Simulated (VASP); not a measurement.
# YN (Fm-3m) in VASP: further runs

The runs below take YN through single point, with PBE.

Program: VASP 6.6.1. These are calculated values, not measurements. Logs are shortened: lines on timing, memory, paths and dates and some standing lists are left out, and cuts for length are marked.

## 1. The cell of the first run

Symmetry: Fm-3m, No. 225, cubic system. The conventional cell has a = 4.877 Å, b = 4.877 Å, c = 4.877 Å, α = 90.00°, β = 90.00°, γ = 90.00°. Within 3.2 Å of Y (site symmetry m-3m) lie 6 N at 2.44 Å. N (site symmetry m-3m) has 6 Y at 2.44 Å within 3.2 Å.

## 2. Single point, PBE

INCAR reads:

```
  PREC = Accurate
  ENCUT = 600
  EDIFF = 1E-6
  ISMEAR = 0
  SIGMA = 0.01
  LREAL = F
  LASPH = T
  NELM = 120
  ALGO = Normal
  ISIF = 2
  LWAVE = F
  LCHARG = T
  GGA = PE
  LELF = T
  LVHAR = T
  NBANDS = 15
  GGA_COMPAT = F
```

KPOINTS reads:

```
regular mesh
0
Gamma
  12 12 12
```

POSCAR reads:

```
YN
1.0
    0.0000000000      2.4385000000      2.4385000000
    2.4385000000      0.0000000000      2.4385000000
    2.4385000000      2.4385000000      0.0000000000
Y N
1 1
Direct
    0.0000000000      0.0000000000      0.0000000000
    0.5000000000      0.5000000000      0.5000000000
```

Potentials or basis: VASP PAW PBE potentials, release 64 (Y_sv, N).

Launch:

```bash
cat potpaw_PBE.64/Y_sv/POTCAR potpaw_PBE.64/N/POTCAR > POTCAR
mpirun -np 1 vasp_std > vasp.out
```

OUTCAR:

```text
PREC = Accurate
   ENCUT = 600
   EDIFF = 1E-6
   ISMEAR = 0
   LREAL = F
   LASPH = T
   NELM = 120
   ISIF = 2
   GGA = PE

 ion  position               nearest neighbor table
   1  0.000  0.000  0.000-   2 2.44   2 2.44   2 2.44   2 2.44   2 2.44   2 2.44
   2  0.500  0.500  0.500-   1 2.44   1 2.44   1 2.44   1 2.44   1 2.44   1 2.44

  LATTYP: Found a face centered cubic cell.
 ALAT       =     4.8770000000

  Lattice vectors:

 A1 = (   0.0000000000,   2.4385000000,   2.4385000000)
 A2 = (   2.4385000000,   0.0000000000,   2.4385000000)
 A3 = (   2.4385000000,   2.4385000000,   0.0000000000)

Analysis of symmetry for initial positions (statically):
=====================================================================
 Subroutine PRICEL returns:
 Original cell was already a primitive cell.

 Routine SETGRP: Setting up the symmetry group for a
 face centered cubic supercell.

 Subroutine GETGRP returns: Found 48 space group operations
 (whereof 48 operations were pure point group operations)
 out of a pool of 48 trial point group operations.

The static configuration has the point symmetry O_h .

Analysis of symmetry for dynamics (positions and initial velocities):
=====================================================================
 Subroutine PRICEL returns:
 Original cell was already a primitive cell.

 Routine SETGRP: Setting up the symmetry group for a
 face centered cubic supercell.

 Subroutine GETGRP returns: Found 48 space group operations
 (whereof 48 operations were pure point group operations)
 out of a pool of 48 trial point group operations.

The dynamic configuration has the point symmetry O_h .

 Subroutine INISYM returns: Found 48 space group operations
 (whereof 48 operations are pure point group operations),
 and found     1 'primitive' translations

----------------------------------------------------------------------------------------

                                     Primitive cell

  volume of cell :      29.0000

  direct lattice vectors                    reciprocal lattice vectors
     0.000000000  2.438500000  2.438500000    -0.205044084  0.205044084  0.205044084
     2.438500000  0.000000000  2.438500000     0.205044084 -0.205044084  0.205044084
     2.438500000  2.438500000  0.000000000     0.205044084  0.205044084 -0.205044084

  length of vectors
     3.448559772  3.448559772  3.448559772     0.355146772  0.355146772  0.355146772

  position of ions in fractional coordinates (direct lattice)
     0.000000000  0.000000000  0.000000000
     0.500000000  0.500000000  0.500000000

  ion indices of the primitive-cell ions
   primitive index   ion index
[... 87 lines left out ...]
   EMIN   =  10.00;   EMAX   =-10.00  energy-range for DOS
   EFERMI =   0.00;   METHOD = LEGACY
   ISMEAR =     0;   SIGMA  =   0.01  broadening in eV -4-tet -1-fermi 0-gaus
   EFERMI_NEDOS =   21; number of points for ismear=-14 and -15
   IALGO  =     38    algorithm
   IMIX   =      4    mixing-type and parameters
     AMIX     =   0.40;   BMIX     =  1.00
     AMIX_MAG =   1.60;   BMIX_MAG =  1.00
  volume/ion in A,a.u.               =      14.50        97.85
  Fermi-wavevector in a.u.,A,eV,Ry     =   1.342710  2.537353 24.529520  1.802869
  Thomas-Fermi vector in A             =   2.470842
   LORBIT       =      0    0 simple, 1 ext, 2 COOP (PROOUT), +10 PAW based schemes
   GGA     = PE    functional components
   LHFCALC =     F    Hartree Fock is set to
   AEXX    =    0.0000 exact exchange contribution
   IVDW    =     0    specifies the selected vdW correction
   LEPSILON=     F    determine dielectric tensor
   LRPA    =     F    only Hartree local field effects (RPA)
 non-spin polarized calculation
 Gauss-broadening in eV      SIGMA  =   0.01
  energy-cutoff  :      600.00
  volume of cell :       29.00
 maximum number of plane-waves:       982
   NGX = 13   NGY = 13   NGZ = 13

 number of electron      16.0000002 magnetization

 Free energy of the ion-electron system (eV)
  ---------------------------------------------------
  ext. energy  EPLUGINS =         0.00000000
  ---------------------------------------------------
  free energy    TOTEN  =       -18.22641104 eV

  energy without entropy =      -18.22641104  energy(sigma->0) =      -18.22641104

 E-fermi :   4.2499     XC(G=0): -11.2822

 val. band max:        4.1960658291   @ k =   0.0000   0.0000   0.0000
 cond. band min:       4.3733425830   @ k =   0.5000   0.5000   0.0000
 fundamental gap:      0.1772767539
 Fermi energy:         4.2498561136

 k-point     1 :       0.0000    0.0000    0.0000
  band No.  band energies     occupation
      1     -36.6020      2.00000
      2     -16.2390      2.00000
      3     -16.2390      2.00000
      4     -16.2390      2.00000
      5      -8.7374      2.00000
      6       4.1961      2.00000
      7       4.1961      2.00000
      8       4.1961      2.00000
      9       7.3499      0.00000
     10       7.3499      0.00000
     11       7.3499      0.00000
     12       8.4175      0.00000
     13       9.3472      0.00000
     14       9.3472      0.00000
[... 401 lines left out ...]
      2     -17.2641      2.00000
      3     -16.5154      2.00000
      4     -16.3620      2.00000
      5      -7.2255      2.00000
      6       0.6439      2.00000
      7       2.1325      2.00000
      8       2.2548      2.00000
      9       9.1196      0.00000
     10       9.5852      0.00000
     11      10.4676      0.00000
     12      12.3386      0.00000
     13      14.3186      0.00000
     14      14.5434      0.00000
     15      17.1153      0.00000

 [... further k-points ...]

------------------------ aborting loop because EDIFF is reached ----------------------------------------

  FORCE on cell =-STRESS in cart. coord.  units (eV):
  Direction    XX          YY          ZZ          XY          YZ          ZX
  --------------------------------------------------------------------------------------
  -------------------------------------------------------------------------------------
  Total        0.4838058      0.4838058      0.4838058     -0.0000000      0.0000000     -0.0000000
  in kB       26.7290386     26.7290386     26.7290386     -0.0000000      0.0000000     -0.0000000
  external PRESSURE =      26.7290386 kB  Pullay stress =       0.0000000 kB

 VOLUME and BASIS-vectors are now :
 -----------------------------------------------------------------------------
  energy-cutoff  :      600.00
  volume of cell :       29.00
      direct lattice vectors                 reciprocal lattice vectors
     0.000000000  2.438500000  2.438500000    -0.205044084  0.205044084  0.205044084
     2.438500000  0.000000000  2.438500000     0.205044084 -0.205044084  0.205044084
     2.438500000  2.438500000  0.000000000     0.205044084  0.205044084 -0.205044084

 POSITION                                       TOTAL-FORCE (eV/Angst)
 -----------------------------------------------------------------------------------
      0.00000      0.00000      0.00000         0.000000     -0.000000     -0.000000
      2.43850      2.43850      2.43850        -0.000000      0.000000      0.000000
 -----------------------------------------------------------------------------------
    total drift:                                0.000000      0.000000      0.000000

  FREE ENERGIE OF THE ION-ELECTRON SYSTEM (eV)
  ---------------------------------------------------
  free  energy   TOTEN  =       -18.2264110353 eV

  energy  without entropy=      -18.2264110353  energy(sigma->0) =      -18.22641104
```

OSZICAR:

```text
N       E                     dE             d eps       ncg     rms          rms(c)
DAV:   1     0.571074353179E+02    0.57107E+02   -0.91373E+03  2168   0.119E+03
DAV:   2    -0.185470933844E+02   -0.75655E+02   -0.68570E+02  2861   0.249E+02
DAV:   3    -0.218522894248E+02   -0.33052E+01   -0.32787E+01  2854   0.448E+01
DAV:   4    -0.219196437894E+02   -0.67354E-01   -0.67334E-01  2555   0.591E+00
DAV:   5    -0.219206315853E+02   -0.98780E-03   -0.98776E-03  2729   0.629E-01    0.314E+01
DAV:   6    -0.184803702431E+02    0.34403E+01   -0.87901E+00  2475   0.256E+01    0.332E+01
DAV:   7    -0.182534609885E+02    0.22691E+00   -0.57291E-01  2728   0.672E+00    0.241E+01
DAV:   8    -0.182520158879E+02    0.14451E-02   -0.26358E-01  3252   0.463E+00    0.107E+01
DAV:   9    -0.182257956819E+02    0.26220E-01   -0.41090E-02  2937   0.205E+00    0.183E+00
DAV:  10    -0.182263883340E+02   -0.59265E-03   -0.40207E-03  2433   0.571E-01    0.412E-01
DAV:  11    -0.182264175899E+02   -0.29256E-04   -0.20353E-04  2810   0.132E-01    0.282E-01
DAV:  12    -0.182264103044E+02    0.72854E-05   -0.16078E-05  2802   0.372E-02    0.770E-02
DAV:  13    -0.182264110353E+02   -0.73086E-06   -0.15502E-06  2147   0.127E-02
   1 F= -.18226411E+02 E0= -.18226411E+02  d E =-.266045E-17
```

Wall time 18 s (1 thread of Intel Xeon 6975P-C (Granite Rapids), shared host); peak memory 0.2 GiB.

Results:

```
Free energy            : -18.2264 eV
Pressure               : 2.7 GPa
Band gap on the k mesh : 0.18 eV (least direct gap 0.56 eV)
```

Levels at points of the mesh, in eV from the valence-band top:
```
           k point  band 5  band 6  band 7  band 8  band 9  band 10  band 11  band 12
(0.00, 0.00, 0.00)  -12.93    0.00    0.00    0.00    3.15     3.15     3.15     4.22
(0.50, 0.00, 0.00)  -11.14   -4.10   -2.27   -2.27    5.74     6.42     6.42     6.78
(0.50, 0.50, 0.00)  -12.50   -1.48   -0.38   -0.38    0.18     6.90     7.30     7.97
```

Caveat: semilocal functionals underestimate gaps, and a narrow one can read as zero.

## 3. Single point, PBE (14.32 Å³/atom)

This run uses another cell than the first one, of 14.32 Å³/atom.

INCAR reads:

```
PREC = Accurate
ENCUT = 600
EDIFF = 1E-6
ISMEAR = 0
SIGMA = 0.01
LREAL = False
LASPH = True
NELM = 120
ALGO = Normal
ISIF = 2
LWAVE = False
LCHARG = True
GGA = PE
LELF = True
LVHAR = True
NBANDS = 15
GGA_COMPAT = False
```

KPOINTS reads:

```
Automatic mesh
0
Gamma
  12 12 12
```

POSCAR reads:

```
YN
1.0
    0.0000000000      2.4281527580      2.4281527580
    2.4281527580      0.0000000000      2.4281527580
    2.4281527580      2.4281527580      0.0000000000
Y N
1 1
Direct
    0.0000000000      0.0000000000      0.0000000000
    0.5000000000      0.5000000000      0.5000000000
```

Potentials or basis: VASP PAW PBE potentials, release 64 (Y_sv, N).

Launch:

```bash
cat potpaw_PBE.64/Y_sv/POTCAR potpaw_PBE.64/N/POTCAR > POTCAR
mpirun -np 1 vasp_std > vasp.out
```

Run time: 18 s. Hardware: 1 thread of Intel Xeon 6975P-C (Granite Rapids), shared host; peak memory 0.2 GiB.

It converged, with:

```yaml
Free_energy: -18.2174 eV
Pressure: 4.9 GPa
Band_gap_on_the_k_mesh: 0.15 eV (least direct gap 0.53 eV)
```

Levels at points of the mesh, in eV from the valence-band top:
| k point | band 5 | band 6 | band 7 | band 8 | band 9 | band 10 | band 11 | band 12 |
| --- | --- | --- | --- | --- | --- | --- | --- | --- |
| (0.00, 0.00, 0.00) | -12.97 | 0.00 | 0.00 | 0.00 | 3.17 | 3.17 | 3.17 | 4.34 |
| (0.50, 0.00, 0.00) | -11.11 | -4.14 | -2.30 | -2.30 | 5.80 | 6.50 | 6.50 | 6.87 |
| (0.50, 0.50, 0.00) | -12.54 | -1.46 | -0.37 | -0.37 | 0.15 | 6.98 | 7.43 | 8.08 |

Caveat: the cell stands under pressure; semilocal functionals underestimate gaps, and a narrow one can read as zero.

## 4. Single point, PBE (15.20 Å³/atom)

This run uses another cell than the first one, of 15.20 Å³/atom.

INCAR: that of step 3 with these lines changed.

```diff
@@ -11,6 +11,4 @@
 LWAVE = False
-LCHARG = True
+LCHARG = False
 GGA = PE
-LELF = True
-LVHAR = True
 NBANDS = 15
```

KPOINTS reads:

```
regular mesh
0
Gamma
  12 12 12
```

POSCAR reads:

```
YN
1.0
    0.0000000000      2.4772195688      2.4772195688
    2.4772195688      0.0000000000      2.4772195688
    2.4772195688      2.4772195688      0.0000000000
Y N
1 1
Direct
    0.0000000000      0.0000000000      0.0000000000
    0.5000000000      0.5000000000      0.5000000000
```

Potentials or basis: VASP PAW PBE potentials, release 64 (Y_sv, N).

Launch:

```bash
cat potpaw_PBE.64/Y_sv/POTCAR potpaw_PBE.64/N/POTCAR > POTCAR
mpirun -np 1 vasp_std > vasp.out
```

OUTCAR:

```text
PREC = Accurate
   ENCUT = 600
   EDIFF = 1E-6
   ISMEAR = 0
   LREAL = False
   LASPH = True
   NELM = 120
   ISIF = 2
   GGA = PE

 ion  position               nearest neighbor table
   1  0.000  0.000  0.000-   2 2.48   2 2.48   2 2.48   2 2.48   2 2.48   2 2.48
   2  0.500  0.500  0.500-   1 2.48   1 2.48   1 2.48   1 2.48   1 2.48   1 2.48

  LATTYP: Found a face centered cubic cell.
 ALAT       =     4.9544391376

  Lattice vectors:

 A1 = (   0.0000000000,   2.4772195688,   2.4772195688)
[... 618 lines left out ...]
------------------------ aborting loop because EDIFF is reached ----------------------------------------

  FORCE on cell =-STRESS in cart. coord.  units (eV):
  Direction    XX          YY          ZZ          XY          YZ          ZX
  --------------------------------------------------------------------------------------
  -------------------------------------------------------------------------------------
  Total       -0.8804195     -0.8804195     -0.8804195      0.0000000      0.0000000     -0.0000000
  in kB      -46.3955959    -46.3955959    -46.3955959      0.0000000      0.0000000     -0.0000000
  external PRESSURE =     -46.3955959 kB  Pullay stress =       0.0000000 kB

 VOLUME and BASIS-vectors are now :
 -----------------------------------------------------------------------------
  energy-cutoff  :      600.00
  volume of cell :       30.40
      direct lattice vectors                 reciprocal lattice vectors
     0.000000000  2.477219569  2.477219569    -0.201839194  0.201839194  0.201839194
     2.477219569  0.000000000  2.477219569     0.201839194 -0.201839194  0.201839194
     2.477219569  2.477219569  0.000000000     0.201839194  0.201839194 -0.201839194

 POSITION                                       TOTAL-FORCE (eV/Angst)
 -----------------------------------------------------------------------------------
      0.00000      0.00000      0.00000         0.000000     -0.000000     -0.000000
      2.47722      2.47722      2.47722        -0.000000      0.000000      0.000000
 -----------------------------------------------------------------------------------
    total drift:                                0.000000      0.000000      0.000000

  FREE ENERGIE OF THE ION-ELECTRON SYSTEM (eV)
  ---------------------------------------------------
  free  energy   TOTEN  =       -18.2177416295 eV

  energy  without entropy=      -18.2177416295  energy(sigma->0) =      -18.21774163
```

It took 16 s on 1 thread of Intel Xeon 6975P-C (Granite Rapids), shared host; peak memory 0.2 GiB.

What came out:

```
Free energy            : -18.2177 eV
Pressure               : -4.6 GPa
Band gap on the k mesh : 0.26 eV (least direct gap 0.67 eV)
```

Caveat: the cell stands under tension; semilocal functionals underestimate gaps, and a narrow one can read as zero. A k mesh can miss the band edges.

## 5. Single point, PBE (15.64 Å³/atom)

This run uses another cell than the first one, of 15.64 Å³/atom.

INCAR reads:

```
SYSTEM = YN
ALGO = Normal
EDIFF = 1E-6
ENCUT = 600
GGA = PE
GGA_COMPAT = .FALSE.
ISIF = 2
ISMEAR = 0
LASPH = .TRUE.
LCHARG = .FALSE.
LREAL = .FALSE.
LWAVE = .FALSE.
NBANDS = 15
NELM = 120
PREC = Accurate
SIGMA = 0.01
```

KPOINTS reads:

```
k-points
0
G
  12 12 12
  0 0 0
```

POSCAR reads:

```
YN
1.0
    0.0000000000      2.5010404490      2.5010404490
    2.5010404490      0.0000000000      2.5010404490
    2.5010404490      2.5010404490      0.0000000000
Y N
1 1
Direct
    0.0000000000      0.0000000000      0.0000000000
    0.5000000000      0.5000000000      0.5000000000
```

Launch:

```bash
cat potpaw_PBE.64/Y_sv/POTCAR potpaw_PBE.64/N/POTCAR > POTCAR
mpirun -np 1 vasp_std > vasp.out
```

Wall time 17 s (1 thread of Intel Xeon 6975P-C (Granite Rapids), shared host); peak memory 0.21 GiB.

The run converged. Its results:

```
Free energy            : -18.1822 eV
Pressure               : -8.4 GPa
Band gap on the k mesh : 0.30 eV (least direct gap 0.73 eV)
```

Levels at points of the mesh, in eV from the valence-band top:
| k point | band 6 | band 7 | band 8 | band 9 | band 10 | band 11 |
| --- | --- | --- | --- | --- | --- | --- |
| (0.00, 0.00, 0.00) | 0.00 | 0.00 | 0.00 | 3.03 | 3.03 | 3.03 |
| (0.50, 0.00, 0.00) | -3.88 | -2.07 | -2.07 | 5.35 | 5.97 | 5.97 |
| (0.50, 0.50, 0.00) | -1.61 | -0.44 | -0.44 | 0.30 | 6.42 | 6.54 |

Caveat: the cell stands under tension; semilocal functionals underestimate gaps, and a narrow one can read as zero. A k mesh can miss the band edges.

## 6. Overview

```tsv
cell	gap on the mesh (eV)	pressure (GPa)
a = 3.449 Å, angles 60.0°, 2 atoms	0.18	2.7
a = 3.434 Å, angles 60.0°, 2 atoms	0.15	4.9
a = 3.503 Å, angles 60.0°, 2 atoms	0.26	-4.6
a = 3.537 Å, angles 60.0°, 2 atoms	0.30	-8.4
```

Alike in all rows: task single point; level PBE; potentials or basis VASP PAW PBE potentials, release 64 (Y_sv, N); no spin polarisation; k mesh 12 × 12 × 12; cutoff (eV) 600; smearing gaussian 0.01 eV.

Caveats: semilocal functionals underestimate gaps, and a narrow one can read as zero; the cell stands under tension (at least some runs); the cell stands under pressure (at least some runs).

Total energies depend on the potentials used, so only differences within one code and one set of settings carry meaning.
